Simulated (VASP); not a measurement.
## KScAs: single point with PBE

KScAs:

```
CELL_PARAMETERS angstrom
4.02307 0.00000 0.00000
-2.01154 3.48408 0.00000
0.00000 0.00000 12.56940
ATOMIC_POSITIONS crystal
K 0.33333 0.66667 0.00910
K 0.66667 0.33333 0.50910
Sc 0.00000 0.00000 0.26796
Sc 0.00000 0.00000 0.76796
As 0.33333 0.66667 0.68475
As 0.66667 0.33333 0.18475
```

| Item | Value |
| --- | --- |
| Program | VASP 6.6.1 |
| Task | single point |
| Functional | PBE |
| Potentials or basis | VASP PAW PBE potentials, release 64 (K_sv, Sc_sv, As) |
| Cutoff | 500 eV |
| k mesh | 10 × 10 × 3 |
| Occupations | fermi-dirac, width 0.1 eV |
| Spin | no spin polarisation |

| Quantity | Value |
| --- | --- |
| Pressure | 5.5 GPa |
| Largest force | 0.033 eV/Å |
| Band gap on the k mesh | zero (bands 25 and 26 overlap by 0.60 eV) |

Forces on the atoms (eV/Å):
```
K    0.000  0.000 -0.013
K    0.000  0.000 -0.013
Sc   0.000  0.000  0.033
Sc   0.000  0.000  0.033
As   0.000  0.000 -0.019
As   0.000  0.000 -0.019
```

Stress tensor (GPa, compression positive):
```
5.59 0.00 0.00
0.00 5.59 0.00
0.00 0.00 5.29
```

Levels at points of the mesh, in eV from the Fermi level:
```csv
k point,band 22,band 23,band 24,band 25,band 26,band 27,band 28,band 29
"(0.00, 0.00, 0.00)",-1.62,-1.62,-1.62,-1.34,-0.16,1.39,1.39,1.40
"(0.50, 0.00, 0.00)",-1.94,-1.48,-1.48,0.00,0.11,0.57,0.73,1.16
```

It took 4.8 min on 1 thread of Intel Xeon 8481C, on a shared host, peak memory 0.35 GiB.

Caveat: the cell stands under pressure.
